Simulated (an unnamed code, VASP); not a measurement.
## ZrSi4Pd in VASP and in the unnamed code

```
CELL_PARAMETERS angstrom
4.33118 0.00000 0.00000
-2.16559 3.75091 0.00000
0.00000 0.00000 9.86236
ATOMIC_POSITIONS crystal
Zr 0.00000 0.00000 0.50000
Si 0.33333 0.66667 0.00000
Si 0.66667 0.33333 0.00000
Si 0.00000 0.00000 0.75456
Si 0.00000 0.00000 0.24544
Pd 0.00000 0.00000 0.00000
```

Alike in both runs: task relaxation of cell and atoms; functional PBE; k mesh 12 × 12 × 4; occupations gaussian, width 0.1 eV; no spin polarisation.

|  | VASP | unnamed code |
| --- | --- | --- |
| version | VASP 6.6.1 | unnamed code |
| potentials or method | VASP PAW PBE potentials, release 64 (Zr_sv, Si, Pd) | scalar-relativistic, plane waves, PAW |
| plane-wave cutoff (eV) | 500 | 420 |
| valence electrons in the cell | 38 | 46 |

|  | VASP | unnamed code | unnamed code less VASP |
| --- | --- | --- | --- |
| gap on the k mesh at the Fermi level, each at its own relaxed structure (eV) | none | none | - |
| relaxed volume (Å³/atom) | 26.76 | 26.75 | -0.006 |
| relaxed length of the cell vector where the two differ most in proportion (Å) | 9.850 | 9.847 | -0.0029 |

A gap of «none» marks a metal or a gap that the smearing closes. VASP's potentials hold 38 valence electrons a cell and the unnamed code's 46, so a difference there can come from the potentials and not from the codes.

Cost of the runs:

- unnamed code: 33 s of wall time on 1 thread of an Intel Xeon 6975P-C (Granite Rapids), started by `dft run input.yaml --threads 1 --pin off --max-ram 2560MiB --backend cpu --events-out ev --progress --plain --runs-dir out`.

Each time is that of a single run on a host shared with other jobs, which can slow it. The unnamed code's time covers its whole relaxation, of 4 steps. The unnamed code was a development build.
